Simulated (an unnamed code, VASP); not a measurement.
## One calculation of SiSbTe2, two programs

The input INCAR:

```
SYSTEM = SiSbTe2
PREC = Accurate
ENCUT = 600
EDIFF = 1E-7
ISMEAR = 0
SIGMA = 0.1
LREAL = .False.
LASPH = .True.
NELM = 80
ALGO = Normal
ISIF = 3
LWAVE = .False.
LCHARG = .False.
GGA = PE
IBRION = 2
NSW = 90
EDIFFG = -0.04
```

KPOINTS

```
regular mesh
0
Gamma
  4 4 4
  0 0 0
```

Contents of POSCAR:

```
SiSbTe2
1.0
    4.0364628000      0.0000000000      0.0000000000
    0.0000000000      4.0364628000      0.0000000000
    0.0000000000      0.0000000000      5.6852458800
Si Sb Te
1 1 2
Direct
    0.0000000000      0.0000000000      0.0000000000
    0.5000000000      0.5000000000      0.5000000000
    0.5000000000      0.0000000000      0.7382648000
    0.0000000000      0.5000000000      0.2617352000
```

Input for the unnamed code:

```yaml
crystal:
  lattice:
    - [4.0364628, 0.0, 0.0]
    - [0.0, 4.0364628, 0.0]
    - [0.0, 0.0, 5.68524588]
  atoms:
    - { symbol: Si, position: [0.0, 0.0, 0.0] }
    - { symbol: Sb, position: [0.5, 0.5, 0.5] }
    - { symbol: Te, position: [0.5, 0.0, 0.7382648] }
    - { symbol: Te, position: [0.0, 0.5, 0.2617352] }
basis:
  ecutwfc: 420
kpoints:
  mp_grid: { grid: [4, 4, 4] }
hamiltonian:
  xc: pbe
scf:
  occupations: { method: gaussian, width: 0.1 }
  lower_state_search: "off"
output:
  forces: true
  stress: true
  eigenvalues: true
relax:
  adjacent_minimum: "off"
  f_tol: 0.04
  max_steps: 70
  cell: { stress_tol: 0.4 }
```

Change from the starting cell: species swapped into the AlGaN2 type (P-4m2, No. 115).

Alike in both runs: task relaxation of cell and atoms; functional PBE; k mesh 4 × 4 × 4; occupations gaussian, width 0.1 eV; no spin polarisation.

|  | VASP | unnamed code |
| --- | --- | --- |
| version | VASP 6.6.1 | unnamed code |
| potentials or method | VASP PAW PBE potentials, release 64 (Si, Sb, Te), cutoff 600 eV | scalar-relativistic, plane waves, PAW |
| valence electrons in the cell | 21 | 51 |

```csv
,VASP,unnamed code,unnamed code less VASP
"gap on the k mesh at the Fermi level, each at its own relaxed structure (eV)",none,none,-
relaxed volume (Å³/atom),33.81,33.59,-0.222
relaxed cell length with the largest relative difference (Å),4.012,3.996,-0.0161
```

A gap of «none» marks a metal or a gap that the smearing closes. VASP's potentials hold 21 valence electrons a cell and the unnamed code's 51, so a difference there can come from the potentials and not from the codes.

The k mesh is coarse, so the values compare programs but aren't converged. Spin-orbit coupling is off throughout. Noted on VASP's run: the volume moved by over 15 %.

Run times:

- unnamed code: 160 s of wall time on 1 thread of an Intel Xeon Platinum 8259CL (Skylake/Cascade Lake), started by `dft run input.yaml --threads 1 --pin off --max-ram 2560MiB --backend cpu --events-out ev --progress --plain --runs-dir out`.

Each time is that of a single run on a host shared with other jobs, which can slow it. The unnamed code's time covers its whole relaxation, of 18 steps. The unnamed code was a development build.
